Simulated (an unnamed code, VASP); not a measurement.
**One calculation of TaS2, two programs**

File INCAR:

```
  PREC = Accurate
  ENCUT = 400
  EDIFF = 1E-6
  ISMEAR = 0
  SIGMA = 0.04
  LREAL = False
  LASPH = True
  NELM = 120
  ALGO = Normal
  ISIF = 2
  LWAVE = False
  LCHARG = False
  LDIPOL = True
  IDIPOL = 3
  DIPOL = 0.5 0.5 0.627
  GGA = PS
  IVDW = 13
  NBANDS = 18
  GGA_COMPAT = False
  NELMDL = -8
```

The input KPOINTS:

```
regular mesh
0
Gamma
  12 12 1
```

The input POSCAR:

```
TaS2
1.0
    3.2678453115      0.0000000000      0.0000000000
   -1.6339226558      2.8300370554      0.0000000000
    0.0000000000      0.0000000000     24.6800000000
S Ta
2 1
Direct
    0.3333333333      0.6666666667      0.5632343893
    0.3333333333      0.6666666667      0.6901246353
    0.6666666667      0.3333333333      0.6266393002
```

Input for the unnamed code:

```yaml
crystal:
  lattice:
    - [3.2678453115, 0.0, 0.0]
    - [-1.6339226558, 2.8300370554, 0.0]
    - [0.0, 0.0, 24.68]
  atoms:
    - { symbol: S, position: [0.3333333333, 0.6666666667, 0.5632343893] }
    - { symbol: Ta, position: [0.6666666667, 0.3333333333, 0.6266393002] }
    - { symbol: S, position: [0.3333333333, 0.6666666667, 0.6901246353] }
basis:
  ecutwfc: 420
kpoints:
  mp_grid: { grid: [12, 12, 1] }
hamiltonian:
  xc: pbesol
  dispersion: d4
  pseudopotentials: { kind: paw, paw: { folder: soft_1 } }
scf:
  occupations: { method: gaussian, width: 0.04 }
  n_extra_bands: 7
  max_iter: 160
output:
  forces: true
  eigenvalues: true
efield:
  axis: 3
  dipole_correction: true
```

Alike in both runs: task single point; functional PBEsol; dispersion D4; k mesh 12 × 12 × 1; occupations gaussian, width 0.04 eV; no spin polarisation.

|  | VASP | unnamed code |
| --- | --- | --- |
| version | VASP 6.6.1 | unnamed code |
| potentials or method | VASP PAW PBE potentials, release 64 (S, Ta_pv), cutoff 400 eV | scalar-relativistic, plane waves, PAW |
| valence electrons in the cell | 23 | 25 |

The unnamed code gave:

* gap on the k mesh at the Fermi level (eV): none
* rms of the force components (eV/Å): 0.013

**Question.** Estimate VASP's values.

**Answer.** gap on the k mesh at the Fermi level (eV): none; rms of the force components (eV/Å): 0.010.

VASP's potentials were made for PBE, not for PBEsol, and the unnamed code warns of the same on its side. A gap of «none» marks a metal or a gap that the smearing closes. VASP's potentials hold 23 valence electrons a cell and the unnamed code's 25, so a difference there can come from the potentials and not from the codes.

Neither program's run includes spin-orbit coupling.

Cost of the runs:

- unnamed code: 3 s of wall time on 2 threads of an Intel Xeon 6975P-C (Granite Rapids), started by `dft run input.yaml --threads 2 --pin off --max-ram 5120MiB --backend cpu --events-out ev --progress --plain --runs-dir out`.

Each time is that of a single run on a shared host, so it is rough. A time includes anything else that the run computed. The unnamed code was a development build.
